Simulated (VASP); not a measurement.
# TlCl (Pm-3m) in VASP: single point with PBEsol

Aim: the single point of TlCl with PBEsol.

All numbers are computed with VASP 6.6.1; they aren't measurements. Logs are shortened: lines on timing, memory, paths and dates and some standing lists are left out, and cuts for length are marked.

### 1 The cell of the first run

Symmetry: Pm-3m, No. 221, cubic system. Conventional cell: a = 3.834 Å, b = 3.834 Å, c = 3.834 Å, α = 90.00°, β = 90.00°, γ = 90.00°. Tl (site symmetry m-3m) has 8 Cl at 3.32 Å and 6 Tl at 3.83 Å within 4.4 Å. Within 4.4 Å of Cl (site symmetry m-3m) lie 8 Tl at 3.32 Å and 6 Cl at 3.83 Å.

### 2 Single point, PBEsol

File INCAR:

```
SYSTEM = TlCl
  PREC = Accurate
  ENCUT = 500
  EDIFF = 1E-6
  ISMEAR = -1
  SIGMA = 0.05
  LREAL = .False.
  LASPH = .True.
  NELM = 120
  ALGO = Normal
  ISIF = 2
  LWAVE = .False.
  LCHARG = .True.
  GGA = PS
  LELF = .True.
  LVHAR = .True.
  NBANDS = 17
  GGA_COMPAT = .False.
```

File KPOINTS:

```
Automatic mesh
0
Gamma
  6 6 6
  0 0 0
```

File POSCAR:

```
TlCl
1.0
    3.8340000000      0.0000000000      0.0000000000
    0.0000000000      3.8340000000      0.0000000000
    0.0000000000      0.0000000000      3.8340000000
Tl Cl
1 1
Direct
    0.0000000000      0.0000000000      0.0000000000
    0.5000000000      0.5000000000      0.5000000000
```

Potentials or basis: VASP PAW PBE potentials, release 64 (Tl_d, Cl).

Started as:

```
> cat potpaw_PBE.64/Tl_d/POTCAR potpaw_PBE.64/Cl/POTCAR > POTCAR
> mpirun -np 1 vasp_std > vasp.out
```

OUTCAR:

```text
SYSTEM = TlCl
   PREC = Accurate
   ENCUT = 500
   EDIFF = 1E-6
   ISMEAR = -1
   LREAL = .False.
   LASPH = .True.
   NELM = 120
   ISIF = 2
   GGA = PS

 ion  position               nearest neighbor table
   1  0.000  0.000  0.000-   2 3.32   2 3.32   2 3.32   2 3.32   2 3.32   2 3.32   2 3.32   2 3.32

   2  0.500  0.500  0.500-   1 3.32   1 3.32   1 3.32   1 3.32   1 3.32   1 3.32   1 3.32   1 3.32

  LATTYP: Found a simple cubic cell.
 ALAT       =     3.8340000000

  Lattice vectors:

 A1 = (   3.8340000000,   0.0000000000,   0.0000000000)
 A2 = (   0.0000000000,   3.8340000000,   0.0000000000)
 A3 = (   0.0000000000,   0.0000000000,   3.8340000000)

Analysis of symmetry for initial positions (statically):
=====================================================================
 Subroutine PRICEL returns:
 Original cell was already a primitive cell.

 Routine SETGRP: Setting up the symmetry group for a
 simple cubic supercell.

 Subroutine GETGRP returns: Found 48 space group operations
 (whereof 48 operations were pure point group operations)
 out of a pool of 48 trial point group operations.

The static configuration has the point symmetry O_h .

Analysis of symmetry for dynamics (positions and initial velocities):
=====================================================================
 Subroutine PRICEL returns:
 Original cell was already a primitive cell.

 Routine SETGRP: Setting up the symmetry group for a
 simple cubic supercell.

 Subroutine GETGRP returns: Found 48 space group operations
 (whereof 48 operations were pure point group operations)
 out of a pool of 48 trial point group operations.

The dynamic configuration has the point symmetry O_h .

 Subroutine INISYM returns: Found 48 space group operations
 (whereof 48 operations are pure point group operations),
 and found     1 'primitive' translations

----------------------------------------------------------------------------------------

                                     Primitive cell

  volume of cell :      56.3581

  direct lattice vectors                    reciprocal lattice vectors
     3.834000000  0.000000000  0.000000000     0.260824204  0.000000000  0.000000000
     0.000000000  3.834000000  0.000000000     0.000000000  0.260824204  0.000000000
     0.000000000  0.000000000  3.834000000     0.000000000  0.000000000  0.260824204

  length of vectors
[... 75 lines left out ...]
   ENCUT  =  500.0 eV  36.75 Ry    6.06 a.u.   6.99  6.99  6.99*2*pi/ulx,y,z
   NELM   =    120;   NELMIN=  2; NELMDL= -5     # of ELM steps
   EDIFF  = 0.1E-05   stopping-criterion for ELM
   LREAL  =      F    real-space projection
   EDIFFG = 0.1E-04   stopping-criterion for IOM
   NSW    =      0    number of steps for IOM
   IBRION =     -1    ionic relax: 0-MD 1-quasi-New 2-CG
   NFREE  =      0    steps in history (QN), initial steepest desc. (CG)
   ISIF   =      2    stress and relaxation
   ISYM   =      2    0-nonsym 1-usesym 2-fastsym
   POTIM  = 0.5000    time-step for ionic-motion
   TEBEG  =    0.0;   TEEND  =   0.0 temperature during run
   PSTRESS=    0.0 pullay stress
   NELECT =      20.0000    total number of electrons
   NUPDOWN=      -1.0000    fix difference up-down
   EMIN   =  10.00;   EMAX   =-10.00  energy-range for DOS
   EFERMI =   0.00;   METHOD = LEGACY
   ISMEAR =    -1;   SIGMA  =   0.05  broadening in eV -4-tet -1-fermi 0-gaus
   EFERMI_NEDOS =   21; number of points for ismear=-14 and -15
   IALGO  =     38    algorithm
   IMIX   =      4    mixing-type and parameters
     AMIX     =   0.40;   BMIX     =  1.00
     AMIX_MAG =   1.60;   BMIX_MAG =  1.00
  volume/ion in A,a.u.               =      28.18       190.16
  Fermi-wavevector in a.u.,A,eV,Ry     =   1.159043  2.190273 18.277790  1.343380
  Thomas-Fermi vector in A             =   2.295639
   LORBIT       =      0    0 simple, 1 ext, 2 COOP (PROOUT), +10 PAW based schemes
   GGA     = PS    functional components
   LHFCALC =     F    Hartree Fock is set to
   AEXX    =    0.0000 exact exchange contribution
   IVDW    =     0    specifies the selected vdW correction
   LEPSILON=     F    determine dielectric tensor
   LRPA    =     F    only Hartree local field effects (RPA)
 non-spin polarized calculation
  energy-cutoff  :      500.00
  volume of cell :       56.36
 maximum number of plane-waves:      1472
 NGX is ok and might be reduce to    28
   NGX = 13   NGY = 13   NGZ = 13

 number of electron      19.9999993 magnetization

 Free energy of the ion-electron system (eV)
  ---------------------------------------------------
  ext. energy  EPLUGINS =         0.00000000
  ---------------------------------------------------
  free energy    TOTEN  =        -6.45662745 eV

  energy without entropy =       -6.45662745  energy(sigma->0) =       -6.45662745

 E-fermi :   3.5598     XC(G=0):  -9.3684

 val. band max:        2.6002660379   @ k =   0.5000   0.0000   0.0000
 cond. band min:       4.5385079011   @ k =   0.5000   0.0000   0.0000
 fundamental gap:      1.9382418632
 Fermi energy:         3.5598498691

 k-point     1 :       0.0000    0.0000    0.0000
  band No.  band energies     occupation
      1     -11.1660      2.00000
      2      -7.2999      2.00000
      3      -7.2999      2.00000
      4      -7.0512      2.00000
      5      -7.0512      2.00000
      6      -7.0512      2.00000
[... 377 lines left out ...]
      4      -7.2393      2.00000
      5      -6.9778      2.00000
      6      -6.9778      2.00000
[... 9 lines left out ...]
     16      15.2673      0.00000
     17      19.6410      0.00000

------------------------ aborting loop because EDIFF is reached ----------------------------------------

  FORCE on cell =-STRESS in cart. coord.  units (eV):
  Direction    XX          YY          ZZ          XY          YZ          ZX
  --------------------------------------------------------------------------------------
  -------------------------------------------------------------------------------------
  Total       -0.4918634     -0.4918634     -0.4918634      0.0000000      0.0000000      0.0000000
  in kB      -13.9829479    -13.9829479    -13.9829479      0.0000000      0.0000000      0.0000000
  external PRESSURE =     -13.9829479 kB  Pullay stress =       0.0000000 kB

 VOLUME and BASIS-vectors are now :
 -----------------------------------------------------------------------------
  energy-cutoff  :      500.00
  volume of cell :       56.36
      direct lattice vectors                 reciprocal lattice vectors
     3.834000000  0.000000000  0.000000000     0.260824204  0.000000000  0.000000000
     0.000000000  3.834000000  0.000000000     0.000000000  0.260824204  0.000000000
     0.000000000  0.000000000  3.834000000     0.000000000  0.000000000  0.260824204

 POSITION                                       TOTAL-FORCE (eV/Angst)
 -----------------------------------------------------------------------------------
      0.00000      0.00000      0.00000         0.000000      0.000000      0.000000
      1.91700      1.91700      1.91700         0.000000      0.000000      0.000000
 -----------------------------------------------------------------------------------
    total drift:                               -0.000000      0.000000      0.000000

  FREE ENERGIE OF THE ION-ELECTRON SYSTEM (eV)
  ---------------------------------------------------
  free  energy   TOTEN  =        -6.4566274492 eV

  energy  without entropy=       -6.4566274489  energy(sigma->0) =       -6.45662745
```

stdout:

```text
POSCAR found type information on POSCAR TlCl
 POSCAR found :  2 types and       2 ions
 scaLAPACK will be used
 -----------------------------------------------------------------------------
|                                                                             |
|                                                                             |
|     You enforced a specific xc type in the INCAR file but a different       |
|     I HOPE YOU KNOW WHAT YOU ARE DOING!                                     |
|                                                                             |
 -----------------------------------------------------------------------------

 LDA part: xc-table for (Slater+PW92), standard interpolation
 POSCAR, INCAR and KPOINTS ok, starting setup
 FFT: planning ... GRIDC
 FFT: planning ... GRID_SOFT
 FFT: planning ... GRID
 WAVECAR not read
 entering main loop
```

It took 11 s on 1 thread of Intel Xeon Platinum 8375C at 2.90GHz (Ice Lake), shared host; peak memory 0.16 GiB.

Results:

| Quantity | Value |
| --- | --- |
| Free energy | -6.4566 eV |
| Pressure | -1.4 GPa |
| Band gap on the k mesh | 1.94 eV |

Caveat: the PAW data sets were made with another functional, which shifts forces and pressure a little; spin-orbit coupling is left out, which moves the levels of the heavy elements. A k mesh can miss the band edges.
